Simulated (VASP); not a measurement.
Set up this calculation in VASP 6.6.1, as the native input.

- Task: single point
- Functional: PBE
- Potentials or basis: VASP PAW PBE potentials, release 64 (Nb_sv, C)
- Cutoff: 600 eV
- k mesh: 10 × 10 × 10
- Occupations: gaussian, width 0.1 eV
- Spin: no spin polarisation
- Dipole correction: no
- Further INCAR settings: ALGO = Normal; EDIFF = 1e-06; NBANDS = 16

The structure of NbC lies in POSCAR:

```
NbC
1.0
    0.0000000000      2.0267840345      2.0267840345
    2.0267840345      0.0000000000      2.0267840345
    2.0267840345      2.0267840345      0.0000000000
Nb C
1 1
Direct
    0.0000000000      0.0000000000      0.0000000000
    0.5000000000      0.5000000000      0.5000000000
```

These files were run (other wordings do the same):

INCAR

```
  PREC = Accurate
  ENCUT = 600
  EDIFF = 1E-6
  ISMEAR = 0
  SIGMA = 0.1
  LREAL = False
  LASPH = True
  NELM = 120
  ALGO = Normal
  ISIF = 2
  LWAVE = False
  LCHARG = False
  GGA = PE
  NBANDS = 16
  GGA_COMPAT = False
```

KPOINTS

```
regular mesh
0
Gamma
  10 10 10
```

Potentials or basis: VASP PAW PBE potentials, release 64 (Nb_sv, C).

Command:

```console
$ cat potpaw_PBE.64/Nb_sv/POTCAR potpaw_PBE.64/C/POTCAR > POTCAR
$ mpirun -np 1 vasp_std > vasp.out
```

Results of the run:

```
Pressure               : 169.3 GPa
Band gap on the k mesh : zero (an odd number of electrons rules out a gap without spin polarisation)
```

Caveat: the cell stands under pressure; an odd number of electrons without spin polarisation forces a metal; a magnetic or distorted state may lie lower.

It took 26 s on 1 thread of Intel Xeon 8259CL, with other jobs on the host, peak memory 0.15 GiB.
